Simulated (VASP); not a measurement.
# Y (P6_3/mmc) in VASP: further runs, part 2 of 2

VASP 6.6.1.

### Step 3. Single point, PBEsol

This run uses another cell than the first one, of 17.12 Å³/atom.

INCAR reads:

```
SYSTEM = Y
  PREC = Accurate
  ENCUT = 500
  EDIFF = 1E-6
  ISMEAR = 0
  SIGMA = 0.1
  LREAL = .FALSE.
  LASPH = .TRUE.
  NELM = 120
  ALGO = Normal
  ISIF = 2
  LWAVE = .FALSE.
  LCHARG = .TRUE.
  GGA = PS
  LELF = .TRUE.
  LVHAR = .TRUE.
  NBANDS = 18
  GGA_COMPAT = .FALSE.
```

KPOINTS reads:

```
regular mesh
0
G
  18 18 8
  0 0 0
```

POSCAR reads:

```
Y
1.0
    2.8616810630      0.0000000000      0.0000000000
   -1.4308405315      2.4782884980      0.0000000000
    0.0000000000      0.0000000000      4.8267205022
Y
2
Direct
    0.3333333333      0.6666666667      0.2500000000
    0.6666666667      0.3333333333      0.7500000000
```

Potentials or basis: VASP PAW PBE potentials, release 64 (Y_sv).

Command:

```sh
cat potpaw_PBE.64/Y_sv/POTCAR > POTCAR
mpirun -np 1 vasp_std > vasp.out
```

OUTCAR:

```text
SYSTEM = Y
   PREC = Accurate
   ENCUT = 500
   EDIFF = 1E-6
   ISMEAR = 0
   LREAL = .FALSE.
   LASPH = .TRUE.
   NELM = 120
   ISIF = 2
   GGA = PS

 ion  position               nearest neighbor table
   1  0.333  0.667  0.250-   2 2.92   2 2.92   2 2.92   2 2.92   2 2.92   2 2.92   2 4.09   2 4.09
                             2 4.09   2 4.09   2 4.09   2 4.09
   2  0.667  0.333  0.750-   1 2.92   1 2.92   1 2.92   1 2.92   1 2.92   1 2.92   1 4.09   1 4.09
                             1 4.09   1 4.09   1 4.09   1 4.09

  LATTYP: Found a hexagonal cell.
 ALAT       =     2.8616810630
 C/A-ratio  =     1.6866731113

  Lattice vectors:

 A1 = (   2.8616810630,   0.0000000000,   0.0000000000)
 A2 = (  -1.4308405315,   2.4782884980,   0.0000000000)
 A3 = (   0.0000000000,   0.0000000000,   4.8267205022)

Analysis of symmetry for initial positions (statically):
=====================================================================
 Subroutine PRICEL returns:
 Original cell was already a primitive cell.

 Routine SETGRP: Setting up the symmetry group for a
 hexagonal supercell.
[... 166 lines left out ...]
  free energy    TOTEN  =       -10.12630512 eV

  energy without entropy =      -10.11736644  energy(sigma->0) =      -10.12183578

 E-fermi :   6.7923     XC(G=0): -12.4526

 val. band max:        6.7882768039   @ k =   0.2222   0.2222   0.1250
 cond. band min:       6.8001230371   @ k =   0.3333   0.2778   0.1250
 fundamental gap:      0.0118462332
 Fermi energy:         6.7923194127

 k-point     1 :       0.0000    0.0000    0.0000
  band No.  band energies     occupation
      1     -35.3045      2.00000
      2     -34.5960      2.00000
      3     -16.8809      2.00000
      4     -13.6597      2.00000
      5     -13.6597      2.00000
      6     -13.4452      2.00000
[... 481 lines left out ...]
      5     -15.3013      2.00000
      6     -14.7222      2.00000
[... 10 lines left out ...]
     17      15.7670      0.00000
     18      15.8958      0.00000

 [... further k-points ...]

------------------------ aborting loop because EDIFF is reached ----------------------------------------

  FORCE on cell =-STRESS in cart. coord.  units (eV):
  Direction    XX          YY          ZZ          XY          YZ          ZX
  --------------------------------------------------------------------------------------
  -------------------------------------------------------------------------------------
  Total       12.7769502     12.7769502     12.7438078      0.0000000      0.0000000      0.0000000
  in kB      598.0156392    598.0156391    596.4644328      0.0000000      0.0000000      0.0000000
  external PRESSURE =     597.4985704 kB  Pullay stress =       0.0000000 kB

 VOLUME and BASIS-vectors are now :
 -----------------------------------------------------------------------------
  energy-cutoff  :      500.00
  volume of cell :       34.23
      direct lattice vectors                 reciprocal lattice vectors
     2.861681063  0.000000000  0.000000000     0.349444951  0.201752137  0.000000000
    -1.430840531  2.478288498  0.000000000     0.000000000  0.403504274  0.000000000
     0.000000000  0.000000000  4.826720502     0.000000000  0.000000000  0.207180010

 POSITION                                       TOTAL-FORCE (eV/Angst)
 -----------------------------------------------------------------------------------
     -0.00000      1.65219      1.20668         0.000000      0.000000      0.000000
      1.43084      0.82610      3.62004        -0.000000     -0.000000      0.000000
 -----------------------------------------------------------------------------------
    total drift:                               -0.000000      0.000000     -0.000000

  FREE ENERGIE OF THE ION-ELECTRON SYSTEM (eV)
  ---------------------------------------------------
  free  energy   TOTEN  =       -10.1263051193 eV

  energy  without entropy=      -10.1173664411  energy(sigma->0) =      -10.12183578
```

stdout:

```text
POSCAR found type information on POSCAR Y
 POSCAR found :  1 types and       2 ions
 scaLAPACK will be used
 -----------------------------------------------------------------------------
|                                                                             |
|                                                                             |
|     You enforced a specific xc type in the INCAR file but a different       |
|     I HOPE YOU KNOW WHAT YOU ARE DOING!                                     |
|                                                                             |
 -----------------------------------------------------------------------------

 LDA part: xc-table for (Slater+PW92), standard interpolation
 POSCAR, INCAR and KPOINTS ok, starting setup
 FFT: planning ... GRIDC
 FFT: planning ... GRID_SOFT
 FFT: planning ... GRID
 WAVECAR not read
 entering main loop
```

It took 2.7 min on 1 thread of Intel Xeon 8259CL, shared host; peak memory 0.24 GiB.

What came out:

| Item | Value |
| --- | --- |
| Free energy | -10.1263 eV |
| Pressure | 59.7 GPa |
| Band gap on the k mesh | zero (bands 11 and 12 overlap by 2.81 eV) |

Caveat: the cell stands under pressure; the PAW data sets were made with another functional, which shifts forces and pressure a little.

### Step 4. Single point, PBEsol

This run uses another cell than the first one, of 33.87 Å³/atom.

INCAR reads:

```
PREC = Accurate
ENCUT = 500
EDIFF = 1E-6
ISMEAR = 0
SIGMA = 0.1
LREAL = F
LASPH = T
NELM = 120
ALGO = Normal
ISIF = 2
LWAVE = F
LCHARG = F
GGA = PS
NBANDS = 18
GGA_COMPAT = F
```

KPOINTS reads:

```
Automatic mesh
0
Gamma
  12 12 8
```

POSCAR reads:

```
Y
1.0
    3.6947300291      0.0000000000      0.0000000000
   -1.8473650145      3.1997300653      0.0000000000
    0.0000000000      0.0000000000      5.7301873179
Y
2
Direct
    0.3333333333      0.6666666667      0.2500000000
    0.6666666667      0.3333333333      0.7500000000
```

Command:

```sh
cat potpaw_PBE.64/Y_sv/POTCAR > POTCAR
mpirun -np 1 vasp_std > vasp.out
```

It took 2.8 min on 1 thread of Intel Xeon 8259CL, shared host; peak memory 0.25 GiB.

It converged, with:

| Quantity | Value |
| --- | --- |
| Free energy | -13.5956 eV |
| Pressure | -3.1 GPa |
| Band gap on the k mesh | zero (bands 11 and 12 overlap by 1.44 eV) |

Levels at points of the mesh, in eV from the Fermi level:
| k point | band 7 | band 8 | band 9 | band 10 | band 11 | band 12 | band 13 | band 14 | band 15 | band 16 |
| --- | --- | --- | --- | --- | --- | --- | --- | --- | --- | --- |
| (0.00, 0.00, 0.00) | -22.43 | -22.39 | -4.65 | -1.81 | 0.89 | 1.69 | 1.69 | 2.08 | 2.30 | 2.30 |
| (0.50, 0.00, 0.00) | -22.53 | -22.47 | -1.68 | -1.14 | -0.75 | -0.17 | 1.39 | 1.39 | 2.04 | 4.81 |
| (0.00, 0.00, 0.50) | -22.47 | -22.47 | -3.22 | -3.22 | 0.98 | 0.98 | 1.60 | 1.60 | 1.60 | 1.60 |
| (0.50, 0.00, 0.50) | -22.52 | -22.52 | -1.61 | -1.61 | 0.09 | 0.09 | 1.31 | 1.31 | 2.66 | 2.66 |

Caveat: the cell stands under tension; the PAW data sets were made with another functional, which shifts forces and pressure a little.

### Step 5. Relaxation of cell and atoms, PBEsol, target pressure -3 GPa, at which the enthalpy is minimised

This run uses another cell than the first one, of 32.21 Å³/atom.

INCAR reads:

```
PREC = Accurate ; ENCUT = 500
EDIFF = 1E-7 ; ISMEAR = 0
SIGMA = 0.1 ; LREAL = False
LASPH = True ; NELM = 120
ALGO = Normal ; ISIF = 3
LWAVE = False ; LCHARG = False
GGA = PS ; IBRION = 2
NSW = 70 ; EDIFFG = -0.008
PSTRESS = -30.0 ; GGA_COMPAT = False
NELMIN = 4
```

KPOINTS is that of step 4.

POSCAR reads:

```
Y
1.0
    3.6317518667      0.0000000000      0.0000000000
   -1.8158759333      3.1451893768      0.0000000000
    0.0000000000      0.0000000000      5.6389161900
Y
2
Direct
    0.3333333333      0.6666666667      0.2500000000
    0.6666666667      0.3333333333      0.7500000000
```

Command:

```sh
cat potpaw_PBE.64/Y_sv/POTCAR > POTCAR
mpirun -np 1 vasp_std > vasp.out
```

It took 5.8 min on 1 thread of Intel Xeon 8259CL, shared host; peak memory 0.25 GiB.

Results (log left out):

```yaml
Free_energy: -13.5989 eV
Relaxed_volume: 33.78 Å³/atom
Relaxed_cell: a = 3.691 Å, b = 3.691 Å, c = 5.726 Å, α = 90.00°, β = 90.00°, γ = 120.00°
Space_group_after_relaxing_to_0.1_Å: P6_3/mmc (No. 194)
Energy_change_on_relaxing_the_run_minimises_the_enthalpy: +21.2 meV/atom
Ionic_steps: 3
Pressure_after_relaxing: -3.0 GPa
Band_gap_on_the_k_mesh: zero (bands 11 and 12 overlap by 1.44 eV)
```

Step by step:
| step | energy change (eV) | largest force (eV/Å) | pressure (GPa) | volume (Å³) |
| --- | --- | --- | --- | --- |
| 1 | 0.0000 | 0.0000 | -1.27 | 64.41 |
| 2 | 0.0453 | 0.0000 | -3.07 | 67.71 |
| 3 | 0.0424 | 0.0000 | -3.00 | 67.55 |

Final structure:
```
Y
1.0
     3.69080    0.00000    0.00000
    -1.84540    3.19633    0.00000
     0.00000    0.00000    5.72632
Y
2
Direct
  0.33333 0.66667 0.25000
  0.66667 0.33333 0.75000
```

Levels at points of the mesh, in eV from the Fermi level:
```csv
k point,band 7,band 8,band 9,band 10,band 11,band 12,band 13,band 14,band 15
"(0.00, 0.00, 0.00)",-22.42,-22.38,-4.65,-1.81,0.89,1.70,1.70,2.08,2.30
"(0.50, 0.00, 0.00)",-22.53,-22.47,-1.68,-1.14,-0.76,-0.17,1.39,1.39,2.05
"(0.00, 0.00, 0.50)",-22.46,-22.46,-3.22,-3.22,0.98,0.98,1.60,1.60,1.60
"(0.50, 0.00, 0.50)",-22.52,-22.52,-1.61,-1.61,0.09,0.09,1.32,1.32,2.67
```

Caveat: the cell is relaxed towards a set pressure, so the run minimises the enthalpy, not the energy; the PAW data sets were made with another functional, which shifts forces and pressure a little. Zero-point motion and thermal expansion aren't in these numbers.

### Step 6. Summary

```tsv
task	cell	k mesh	gap on the mesh (eV)	pressure (GPa)
single point	a = 3.520, b = 3.520, c = 5.471 Å, angles 90.0, 90.0, 120.0°, 2 atoms	12 × 12 × 8	none	2.8
single point	a = 2.862, b = 2.862, c = 4.827 Å, angles 90.0, 90.0, 120.0°, 2 atoms	18 × 18 × 8	none	59.7
single point	a = 3.695, b = 3.695, c = 5.730 Å, angles 90.0, 90.0, 120.0°, 2 atoms	12 × 12 × 8	none	-3.1
relaxation of cell and atoms	relaxed to -3 GPa from a = 3.632, b = 3.632, c = 5.639 Å, angles 90.0, 90.0, 120.0°, 2 atoms	12 × 12 × 8	none	-3.0
```

Alike in all rows: level PBEsol; potentials or basis VASP PAW PBE potentials, release 64 (Y_sv); no spin polarisation; cutoff (eV) 500; smearing gaussian 0.1 eV.

Caveats: the PAW data sets were made with another functional, which shifts forces and pressure a little; the cell stands under pressure (at least some runs); the cell stands under tension (at least some runs); the cell is relaxed towards a set pressure, so the run minimises the enthalpy, not the energy (at least some runs).

Absolute energies hang on the potentials; compare differences alone.

The gap in the log of VASP goes by the Fermi energy; the results here count the filled bands.